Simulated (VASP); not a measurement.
# TlCl (Fm-3m) in VASP: notebook, part 2 of 2

VASP 6.6.1. The steps go on from the part before.

## 3. Single point, HSE06

Contents of POSCAR:

```
TlCl
1.0
    0.0000000000      3.2163560196      3.2163560196
    3.2163560196      0.0000000000      3.2163560196
    3.2163560196      3.2163560196      0.0000000000
Tl Cl
1 1
Direct
    0.0000000000      0.0000000000      0.0000000000
    0.5000000000      0.5000000000      0.5000000000
```

Contents of INCAR.step1:

```
PREC = Accurate
ENCUT = 520
EDIFF = 1E-5
ISMEAR = 0
SIGMA = 0.01
LREAL = F
LASPH = T
NELM = 100
ALGO = Normal
ISIF = 2
LWAVE = T
GGA = PE
NBANDS = 17
```

Contents of INCAR.step2:

```
PREC = Accurate
ENCUT = 520
EDIFF = 1E-7
ISMEAR = 0
SIGMA = 0.01
LREAL = F
LASPH = T
NELM = 100
ALGO = Normal
ISIF = 2
LWAVE = F
LCHARG = T
GGA = PE
LHFCALC = T
HFSCREEN = 0.2079
PRECFOCK = Normal
LELF = T
LVHAR = T
ISTART = 1
NBANDS = 17
```

Contents of KPOINTS:

```
Automatic mesh
0
Gamma
  4 4 4
```

Potentials or basis: VASP PAW PBE potentials, release 64 (Tl_d, Cl).

Started as:

```sh
$ cat potpaw_PBE.64/Tl_d/POTCAR potpaw_PBE.64/Cl/POTCAR > POTCAR
$ cp INCAR.step1 INCAR
$ mpirun -np 1 vasp_std > vasp.out
$ cp INCAR.step2 INCAR
$ mpirun -np 1 vasp_std > vasp.out
```

OUTCAR:

```text
PREC = Accurate
   ENCUT = 520
   EDIFF = 1E-7
   ISMEAR = 0
   LREAL = F
   LASPH = T
   NELM = 100
   ISIF = 2
   GGA = PE
   LHFCALC = T
   HFSCREEN = 0.2079
   PRECFOCK = Normal
   ISTART = 1

 ion  position               nearest neighbor table
   1  0.000  0.000  0.000-   2 3.22   2 3.22   2 3.22   2 3.22   2 3.22   2 3.22
   2  0.500  0.500  0.500-   1 3.22   1 3.22   1 3.22   1 3.22   1 3.22   1 3.22

[... 340 lines left out ...]
     17      15.8507      0.00000

------------------------ aborting loop because EDIFF is reached ----------------------------------------

  FORCE on cell =-STRESS in cart. coord.  units (eV):
  Direction    XX          YY          ZZ          XY          YZ          ZX
  --------------------------------------------------------------------------------------
  -------------------------------------------------------------------------------------
  Total        0.3210276      0.3210276      0.3210276     -0.0000000      0.0000000      0.0000000
  in kB        7.7291298      7.7291298      7.7291298     -0.0000000      0.0000000      0.0000000
  external PRESSURE =       7.7291298 kB  Pullay stress =       0.0000000 kB

 VOLUME and BASIS-vectors are now :
 -----------------------------------------------------------------------------
  energy-cutoff  :      520.00
  volume of cell :       66.55
      direct lattice vectors                 reciprocal lattice vectors
     0.000000000  3.216356020  3.216356020    -0.155455427  0.155455427  0.155455427
     3.216356020  0.000000000  3.216356020     0.155455427 -0.155455427  0.155455427
     3.216356020  3.216356020  0.000000000     0.155455427  0.155455427 -0.155455427

 POSITION                                       TOTAL-FORCE (eV/Angst)
 -----------------------------------------------------------------------------------
      0.00000      0.00000      0.00000         0.000000     -0.000000     -0.000000
      3.21636      3.21636      3.21636        -0.000000      0.000000      0.000000
 -----------------------------------------------------------------------------------
    total drift:                                0.000000     -0.000000     -0.000000

  FREE ENERGIE OF THE ION-ELECTRON SYSTEM (eV)
  ---------------------------------------------------
  free  energy   TOTEN  =        -7.2459153351 eV

  energy  without entropy=       -7.2459153351  energy(sigma->0) =       -7.24591534
```

OSZICAR.step1:

```text
N       E                     dE             d eps       ncg     rms          rms(c)
DAV:   1     0.968847698450E+02    0.96885E+02   -0.94197E+03   272   0.101E+03
DAV:   2    -0.250292304356E+01   -0.99388E+02   -0.97307E+02   337   0.223E+02
DAV:   3    -0.644258511022E+01   -0.39397E+01   -0.39308E+01   308   0.392E+01
DAV:   4    -0.647803071129E+01   -0.35446E-01   -0.35438E-01   375   0.425E+00
DAV:   5    -0.647859741532E+01   -0.56670E-03   -0.56670E-03   357   0.488E-01    0.337E+00
DAV:   6    -0.610580504378E+01    0.37279E+00   -0.78487E-01   310   0.409E+00    0.211E+00
DAV:   7    -0.609290673308E+01    0.12898E-01   -0.17921E-01   306   0.170E+00    0.127E+00
DAV:   8    -0.609965137623E+01   -0.67446E-02   -0.28518E-02   289   0.107E+00    0.341E-01
DAV:   9    -0.609840594103E+01    0.12454E-02   -0.76601E-03   332   0.411E-01    0.916E-02
DAV:  10    -0.609891189612E+01   -0.50596E-03   -0.10212E-03   290   0.166E-01    0.244E-02
DAV:  11    -0.609893789490E+01   -0.25999E-04   -0.38531E-04   345   0.887E-02    0.223E-02
DAV:  12    -0.609892967388E+01    0.82210E-05   -0.42067E-05   322   0.371E-02
   1 F= -.60989297E+01 E0= -.60989297E+01  d E =-.165597E-18
```

Run time: 20 min. Hardware: 1 thread of AMD EPYC 7R43 (Zen 3), shared host; peak memory 0.28 GiB.

Results:

```yaml
Free_energy: -7.2459 eV
Pressure: 0.8 GPa
Band_gap_on_the_k_mesh: 3.17 eV
```

Caveat: the k points lie up to 0.42 Å⁻¹ apart; the PAW data sets were made with another functional, which shifts forces and pressure a little; spin-orbit coupling is left out, which moves the levels of the heavy elements.

## 4. Single point, PBE-based screened hybrid with 75 % exact exchange

POSCAR is that of step 3.

Contents of INCAR.step1:

```
  PREC = Accurate
  ENCUT = 520
  EDIFF = 1E-5
  ISMEAR = 0
  SIGMA = 0.01
  LREAL = False
  LASPH = True
  NELM = 100
  ALGO = Normal
  ISIF = 2
  LWAVE = True
  LCHARG = False
  GGA = PE
  NBANDS = 17
```

Contents of INCAR.step2:

```
  PREC = Accurate
  ENCUT = 520
  EDIFF = 1E-7
  ISMEAR = 0
  SIGMA = 0.01
  LREAL = False
  LASPH = True
  NELM = 100
  ALGO = Normal
  ISIF = 2
  LWAVE = False
  LCHARG = False
  GGA = PE
  LHFCALC = True
  AEXX = 0.75
  HFSCREEN = 0.5
  PRECFOCK = Normal
  ISTART = 1
  NBANDS = 17
```

Contents of KPOINTS:

```
regular mesh
0
Gamma
  4 4 4
```

Started as:

```sh
$ cat potpaw_PBE.64/Tl_d/POTCAR potpaw_PBE.64/Cl/POTCAR > POTCAR
$ cp INCAR.step1 INCAR
$ mpirun -np 1 vasp_std > vasp.out
$ cp INCAR.step2 INCAR
$ mpirun -np 1 vasp_std > vasp.out
```

Run time: 25 min. Hardware: 1 thread of AMD EPYC 7R43 (Zen 3), shared host; peak memory 0.28 GiB.

It converged, with:

- Free energy: -8.1304 eV
- Pressure: 0.5 GPa
- Band gap on the k mesh: 3.35 eV

Levels at points of the mesh, in eV from the valence-band top:
| k point | band 6 | band 7 | band 8 | band 9 | band 10 | band 11 | band 12 | band 13 | band 14 | band 15 |
| --- | --- | --- | --- | --- | --- | --- | --- | --- | --- | --- |
| (0.00, 0.00, 0.00) | -12.90 | -3.92 | -2.74 | -2.74 | -2.74 | 8.45 | 8.45 | 8.45 | 10.13 | 10.13 |
| (0.50, 0.00, 0.00) | -12.87 | -5.65 | -2.59 | -2.59 | 0.00 | 3.35 | 5.97 | 5.97 | 10.61 | 13.12 |
| (0.50, 0.50, 0.00) | -12.79 | -3.92 | -3.36 | -3.19 | -3.19 | 6.12 | 7.45 | 7.63 | 7.63 | 13.14 |

Caveat: the k points lie up to 0.42 Å⁻¹ apart; the PAW data sets were made with another functional, which shifts forces and pressure a little; spin-orbit coupling is left out, which moves the levels of the heavy elements.

## 5. Overview

```tsv
level	k mesh	grid for exact exchange (PRECFOCK)	share of exact exchange	screening parameter	gap on the mesh (eV)	pressure (GPa)
PBEsol	6 × 6 × 6	-	-	-	2.27	-1.0
HSE06	4 × 4 × 4	Normal	0.25	0.2079 1/Å	3.17	0.8
PBE-based screened hybrid with 75 % exact exchange	4 × 4 × 4	Normal	0.75	0.5 1/Å	3.35	0.5
```

Alike in all rows: task single point; potentials or basis VASP PAW PBE potentials, release 64 (Tl_d, Cl); no spin polarisation; cell as given; cutoff (eV) 520; smearing gaussian 0.01 eV.

Caveats: some runs use coarse meshes; the PAW data sets were made with another functional, which shifts forces and pressure a little; spin-orbit coupling is left out, which moves the levels of the heavy elements.

Total energies depend on the potentials used, so only differences within one code and one set of settings carry meaning.
